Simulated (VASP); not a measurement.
# Fe2O5 (cubic X2O5 type) (Pn-3m) in VASP: notebook

Runs on Fe2O5 (cubic X2O5 type). Level: PBE. Tasks: single point.

All numbers are computed with VASP 6.6.1; they aren't measurements. Logs are shortened: lines on timing, memory, paths and dates and some standing lists are left out, and cuts for length are marked.

## Step 1: The cell of the first run

It takes space group Pn-3m (No. 224, cubic). Conventional cell: a = 4.778 Å, b = 4.778 Å, c = 4.778 Å, α = 90.00°, β = 90.00°, γ = 90.00°. Within 2.7 Å of Fe (site symmetry -3m) lie 12 O at 2.07 to 2.39 Å. Within 2.7 Å of O (site symmetry -3m) lie 6 O at 2.07 Å and 6 Fe at 2.39 Å. Within 2.7 Å of O (site symmetry -42m) lie 4 Fe at 2.07 Å and 8 O at 2.07 to 2.39 Å.

## Step 2: Single point, PBE

Contents of INCAR:

```
SYSTEM = Fe2O5
ALGO     = Normal         ! electronic algorithm
EDIFF    = 1E-7           ! SCF threshold, eV
ENCUT    = 520            ! plane-wave cutoff, eV
GGA      = PE             ! functional
ISIF     = 2              ! what is computed and relaxed
ISMEAR   = -1             ! smearing method
LASPH    = .True.         ! aspherical terms in the spheres
LCHARG   = .False.        ! write CHGCAR
LREAL    = .False.        ! projectors in reciprocal space
LWAVE    = .False.        ! write WAVECAR
NBANDS   = 59             ! bands
NELM     = 80             ! most SCF steps
PREC     = Accurate       ! precision mode
SIGMA    = 0.06122561905347299 ! smearing width, eV
```

Contents of KPOINTS:

```
k-points
0
Gamma
  11 11 11
  0 0 0
```

Contents of POSCAR:

```
Fe2O5
1.0
    4.7775150527      0.0000000000      0.0000000000
    0.0000000000      4.7775150527      0.0000000000
    0.0000000000      0.0000000000      4.7775150527
Fe O
4 10
Direct
    0.0000000000      0.0000000000      0.0000000000
    0.5000000000      0.5000000000      0.0000000000
    0.5000000000      0.0000000000      0.5000000000
    0.0000000000      0.5000000000      0.5000000000
    0.5000000000      0.0000000000      0.0000000000
    0.0000000000      0.5000000000      0.0000000000
    0.0000000000      0.0000000000      0.5000000000
    0.5000000000      0.5000000000      0.5000000000
    0.7500000000      0.7500000000      0.2500000000
    0.7500000000      0.2500000000      0.7500000000
    0.2500000000      0.7500000000      0.7500000000
    0.7500000000      0.2500000000      0.2500000000
    0.2500000000      0.7500000000      0.2500000000
    0.2500000000      0.2500000000      0.7500000000
```

Potentials or basis: VASP PAW PBE potentials, release 64 (Fe, O).

Launch:

```bash
$ cat potpaw_PBE.64/Fe/POTCAR potpaw_PBE.64/O/POTCAR > POTCAR
$ mpirun -np 1 vasp_std > vasp.out
```

OUTCAR:

```text
SYSTEM = Fe2O5
   EDIFF = 1E-7
   ENCUT = 520
   GGA = PE
   ISIF = 2
   ISMEAR = -1
   LASPH = .True.
   LREAL = .False.
   NELM = 80
   PREC = Accurate

 ion  position               nearest neighbor table
   1  0.000  0.000  0.000-   9 2.07  10 2.07  11 2.07  12 2.07  13 2.07  14 2.07   5 2.39   6 2.39
                             7 2.39   7 2.39   6 2.39   5 2.39
   2  0.500  0.500  0.000-   9 2.07  10 2.07  11 2.07  12 2.07  13 2.07  14 2.07   5 2.39   6 2.39
                             8 2.39   8 2.39   5 2.39   6 2.39
   3  0.500  0.000  0.500-   9 2.07  10 2.07  11 2.07  12 2.07  13 2.07  14 2.07   5 2.39   7 2.39
                             8 2.39   5 2.39   8 2.39   7 2.39
   4  0.000  0.500  0.500-   9 2.07  10 2.07  11 2.07  12 2.07  13 2.07  14 2.07   6 2.39   7 2.39
                             8 2.39   6 2.39   7 2.39   8 2.39
   5  0.500  0.000  0.000-   1 2.39   2 2.39   3 2.39   3 2.39   2 2.39   1 2.39
   6  0.000  0.500  0.000-   1 2.39   2 2.39   4 2.39   4 2.39   1 2.39   2 2.39
   7  0.000  0.000  0.500-   1 2.39   3 2.39   4 2.39   1 2.39   4 2.39   3 2.39
   8  0.500  0.500  0.500-   2 2.39   3 2.39   4 2.39   2 2.39   3 2.39   4 2.39
   9  0.750  0.750  0.250-   1 2.07   2 2.07   3 2.07   4 2.07
  10  0.750  0.250  0.750-   1 2.07   2 2.07   3 2.07   4 2.07
  11  0.250  0.750  0.750-   1 2.07   2 2.07   3 2.07   4 2.07
  12  0.750  0.250  0.250-   1 2.07   2 2.07   3 2.07   4 2.07
  13  0.250  0.750  0.250-   1 2.07   2 2.07   3 2.07   4 2.07
  14  0.250  0.250  0.750-   1 2.07   2 2.07   3 2.07   4 2.07

  LATTYP: Found a simple cubic cell.
 ALAT       =     4.7775150527

  Lattice vectors:

 A1 = (   4.7775150527,   0.0000000000,   0.0000000000)
 A2 = (   0.0000000000,   4.7775150527,   0.0000000000)
 A3 = (   0.0000000000,   0.0000000000,   4.7775150527)

Analysis of symmetry for initial positions (statically):
=====================================================================
 Subroutine PRICEL returns:
 Original cell was already a primitive cell.

 Routine SETGRP: Setting up the symmetry group for a
 simple cubic supercell.

 Subroutine GETGRP returns: Found 48 space group operations
 (whereof 12 operations were pure point group operations)
 out of a pool of 48 trial point group operations.

The static configuration has the point symmetry D_3d.
 The point group associated with its full space group is O_h .

Analysis of symmetry for dynamics (positions and initial velocities):
=====================================================================
 Subroutine PRICEL returns:
 Original cell was already a primitive cell.

 Routine SETGRP: Setting up the symmetry group for a
 simple cubic supercell.

 Subroutine GETGRP returns: Found 48 space group operations
 (whereof 12 operations were pure point group operations)
 out of a pool of 48 trial point group operations.

The dynamic configuration has the point symmetry D_3d.
 The point group associated with its full space group is O_h .

 Subroutine INISYM returns: Found 48 space group operations
 (whereof 12 operations are pure point group operations),
 and found     1 'primitive' translations

----------------------------------------------------------------------------------------

                                     Primitive cell

  volume of cell :     109.0451

  direct lattice vectors                    reciprocal lattice vectors
     4.777515053  0.000000000  0.000000000     0.209313836  0.000000000  0.000000000
     0.000000000  4.777515053  0.000000000     0.000000000  0.209313836  0.000000000
     0.000000000  0.000000000  4.777515053     0.000000000  0.000000000  0.209313836

  length of vectors
     4.777515053  4.777515053  4.777515053     0.209313836  0.209313836  0.209313836

  position of ions in fractional coordinates (direct lattice)
     0.000000000  0.000000000  0.000000000
     0.500000000  0.500000000  0.000000000
     0.500000000  0.000000000  0.500000000
     0.000000000  0.500000000  0.500000000
     0.500000000  0.000000000  0.000000000
     0.000000000  0.500000000  0.000000000
     0.000000000  0.000000000  0.500000000
     0.500000000  0.500000000  0.500000000
     0.750000000  0.750000000  0.250000000
     0.750000000  0.250000000  0.750000000
     0.250000000  0.750000000  0.750000000
     0.750000000  0.250000000  0.250000000
     0.250000000  0.750000000  0.250000000
     0.250000000  0.250000000  0.750000000

[... 31 lines left out ...]

  Length of vectors
     0.019028531  0.019028531  0.019028531

  Shift w.r.t. Gamma in fractional coordinates (k-lattice)
     0.000000000  0.000000000  0.000000000

 Subroutine IBZKPT returns following result:
 ===========================================

 Found     56 irreducible k-points:

 Following reciprocal coordinates:
            Coordinates               Weight
  0.000000  0.000000  0.000000      1.000000
  0.090909  0.000000  0.000000      6.000000
  0.181818  0.000000  0.000000      6.000000
  0.272727  0.000000  0.000000      6.000000
  0.363636  0.000000  0.000000      6.000000
  0.454545  0.000000  0.000000      6.000000
[... 16 lines left out ...]
  0.181818  0.090909  0.090909     24.000000
  0.272727  0.090909  0.090909     24.000000
 [... further k-points ...]
   k-points           NKPTS =     56   k-points in BZ     NKDIM =     56   number of bands    NBANDS=     59
   number of dos      NEDOS =    301   number of ions     NIONS =     14
   total plane-waves  NPLWV =  46656
   dimension x,y,z NGX =    36 NGY =   36 NGZ =   36
   dimension x,y,z NGXF=    72 NGYF=   72 NGZF=   72
   ions per type =               4  10
   NGX,Y,Z   is equivalent  to a cutoff of  12.53, 12.53, 12.53 a.u.
   NGXF,Y,Z  is equivalent  to a cutoff of  25.05, 25.05, 25.05 a.u.
 SYSTEM =  Fe2O5
   PREC   = accura    normal or accurate (medium, high low for compatibility)
   ISTART =      0    job   : 0-new  1-cont  2-samecut
   ICHARG =      2    charge: 1-file 2-atom 10-const
   ISPIN  =      1    spin polarized calculation?
   LNONCOLLINEAR =      F non collinear calculations
   LSORBIT =      F    spin-orbit coupling
   LASPH  =      T    aspherical Exc in radial PAW
   ENCUT  =  520.0 eV  38.22 Ry    6.18 a.u.   8.88  8.88  8.88*2*pi/ulx,y,z
   NELM   =     80;   NELMIN=  2; NELMDL= -5     # of ELM steps
   EDIFF  = 0.1E-06   stopping-criterion for ELM
   LREAL  =      F    real-space projection
   EDIFFG = 0.1E-05   stopping-criterion for IOM
   NSW    =      0    number of steps for IOM
   IBRION =     -1    ionic relax: 0-MD 1-quasi-New 2-CG
   NFREE  =      0    steps in history (QN), initial steepest desc. (CG)
   ISIF   =      2    stress and relaxation
   ISYM   =      2    0-nonsym 1-usesym 2-fastsym
   POTIM  = 0.5000    time-step for ionic-motion
   TEBEG  =    0.0;   TEEND  =   0.0 temperature during run
   PSTRESS=    0.0 pullay stress
   NELECT =      92.0000    total number of electrons
   NUPDOWN=      -1.0000    fix difference up-down
   EMIN   =  10.00;   EMAX   =-10.00  energy-range for DOS
   EFERMI =   0.00;   METHOD = LEGACY
   ISMEAR =    -1;   SIGMA  =   0.06  broadening in eV -4-tet -1-fermi 0-gaus
   EFERMI_NEDOS =   21; number of points for ismear=-14 and -15
   IALGO  =     38    algorithm
   IMIX   =      4    mixing-type and parameters
     AMIX     =   0.40;   BMIX     =  1.00
     AMIX_MAG =   1.60;   BMIX_MAG =  1.00
  volume/ion in A,a.u.               =       7.79        52.56
  Fermi-wavevector in a.u.,A,eV,Ry     =   1.546923  2.923261 32.558346  2.392971
  Thomas-Fermi vector in A             =   2.652090
   LORBIT       =      0    0 simple, 1 ext, 2 COOP (PROOUT), +10 PAW based schemes
   GGA     = PE    functional components
   LHFCALC =     F    Hartree Fock is set to
   AEXX    =    0.0000 exact exchange contribution
   IVDW    =     0    specifies the selected vdW correction
   LEPSILON=     F    determine dielectric tensor
   LRPA    =     F    only Hartree local field effects (RPA)
 non-spin polarized calculation
  energy-cutoff  :      520.00
  volume of cell :      109.05
 maximum number of plane-waves:      2962
 NGX is ok and might be reduce to    36
   NGX = 17   NGY = 17   NGZ = 17

 number of electron      92.0000011 magnetization

 Free energy of the ion-electron system (eV)
  ---------------------------------------------------
  ext. energy  EPLUGINS =         0.00000000
  ---------------------------------------------------
  free energy    TOTEN  =       -73.18265068 eV

  energy without entropy =      -72.95373526  energy(sigma->0) =      -73.06819297

 E-fermi :   5.7337     XC(G=0): -13.0466

 val. band max:        5.7334999106   @ k =   0.4545   0.3636   0.1818
 cond. band min:       5.7356031174   @ k =   0.2727   0.2727   0.0909
 fundamental gap:      0.0021032068
 Fermi energy:         5.7337020768

 k-point     1 :       0.0000    0.0000    0.0000
  band No.  band energies     occupation
      1     -16.5374      2.00000
      2     -13.7620      2.00000
      3     -13.7620      2.00000
      4     -12.8610      2.00000
      5     -12.8610      2.00000
      6     -12.8610      2.00000
[... 1453 lines left out ...]
     57       7.3266      0.00000
     58       7.3915      0.00000

 [... further k-points ...]

 [bands above 58 left out]

------------------------ aborting loop because EDIFF is reached ----------------------------------------

  FORCE on cell =-STRESS in cart. coord.  units (eV):
  Direction    XX          YY          ZZ          XY          YZ          ZX
  --------------------------------------------------------------------------------------
  -------------------------------------------------------------------------------------
  Total       10.5507744     10.5507744     10.5507744      0.0000000     -0.0000000      0.0000000
  in kB      155.0203553    155.0203553    155.0203553      0.0000000     -0.0000000      0.0000000
  external PRESSURE =     155.0203553 kB  Pullay stress =       0.0000000 kB

 VOLUME and BASIS-vectors are now :
 -----------------------------------------------------------------------------
  energy-cutoff  :      520.00
  volume of cell :      109.05
      direct lattice vectors                 reciprocal lattice vectors
     4.777515053  0.000000000  0.000000000     0.209313836  0.000000000  0.000000000
     0.000000000  4.777515053  0.000000000     0.000000000  0.209313836  0.000000000
     0.000000000  0.000000000  4.777515053     0.000000000  0.000000000  0.209313836

 POSITION                                       TOTAL-FORCE (eV/Angst)
 -----------------------------------------------------------------------------------
      0.00000      0.00000      0.00000        -0.000000      0.000000      0.000000
      2.38876      2.38876      0.00000        -0.000000      0.000000      0.000000
      2.38876      0.00000      2.38876        -0.000000      0.000000      0.000000
      0.00000      2.38876      2.38876        -0.000000      0.000000      0.000000
      2.38876      0.00000      0.00000        -0.000000      0.000000      0.000000
      0.00000      2.38876      0.00000        -0.000000      0.000000      0.000000
      0.00000      0.00000      2.38876        -0.000000      0.000000      0.000000
      2.38876      2.38876      2.38876        -0.000000      0.000000      0.000000
      3.58314      3.58314      1.19438         0.000000     -0.000000      0.000000
      3.58314      1.19438      3.58314        -0.000000      0.000000     -0.000000
      1.19438      3.58314      3.58314         0.000000     -0.000000      0.000000
      3.58314      1.19438      1.19438        -0.000000     -0.000000     -0.000000
      1.19438      3.58314      1.19438         0.000000     -0.000000      0.000000
      1.19438      1.19438      3.58314         0.000000      0.000000     -0.000000
 -----------------------------------------------------------------------------------
    total drift:                                0.000000      0.000000      0.000000

  FREE ENERGIE OF THE ION-ELECTRON SYSTEM (eV)
  ---------------------------------------------------
  free  energy   TOTEN  =       -73.1826506816 eV

  energy  without entropy=      -72.9537352636  energy(sigma->0) =      -73.06819297
```

It took 10 min on 1 thread of Intel Xeon Platinum 8488C (Sapphire Rapids), shared host; peak memory 0.37 GiB.

Results:

| Quantity | Value |
| --- | --- |
| Free energy | -73.1827 eV |
| Pressure | 15.5 GPa |
| Band gap on the k mesh | zero (bands 46 and 47 overlap by 0.80 eV) |

Caveat: the cell stands under pressure; the run has no spin polarisation; semilocal functionals often make such compounds metallic where correlation or magnetic order opens a gap, which also shifts bond lengths. With open d or f shells a metallic result of PBE can be an artefact of self-interaction; +U or a hybrid may open a gap.

## Step 3: Single point, PBE

Contents of INCAR:

```
  PREC = Accurate
  ENCUT = 520
  EDIFF = 1E-7
  ISMEAR = -1
  SIGMA = 0.06122561905347299
  LREAL = False
  LASPH = True
  NELM = 80
  ALGO = Normal
  ISIF = 2
  LWAVE = False
  LCHARG = False
  GGA = PE
  NBANDS = 59
```

Contents of KPOINTS:

```
Automatic mesh
0
Gamma
  11 11 11
```

POSCAR is that of step 2.

Potentials or basis: VASP PAW PBE potentials, release 64 (Fe, O).

Launch:

```bash
$ cat potpaw_PBE.64/Fe/POTCAR potpaw_PBE.64/O/POTCAR > POTCAR
$ mpirun -np 1 vasp_std > vasp.out
```

It took 7 min on 1 thread of Intel Xeon Platinum 8488C (Sapphire Rapids), shared host; peak memory 0.37 GiB.

The run converged. Its results:

* Free energy: -73.1827 eV
* Pressure: 15.5 GPa
* Band gap on the k mesh: zero (bands 46 and 47 overlap by 0.80 eV)

Levels at points of the mesh, in eV from the Fermi level:
| k point | band 43 | band 44 | band 45 | band 46 | band 47 | band 48 | band 49 | band 50 |
| --- | --- | --- | --- | --- | --- | --- | --- | --- |
| (0.00, 0.00, 0.00) | -0.66 | -0.20 | -0.20 | -0.19 | -0.19 | -0.19 | 0.14 | 0.14 |

Caveat: the cell stands under pressure; the run has no spin polarisation; semilocal functionals often make such compounds metallic where correlation or magnetic order opens a gap, which also shifts bond lengths. With open d or f shells a metallic result of PBE can be an artefact of self-interaction; +U or a hybrid may open a gap.
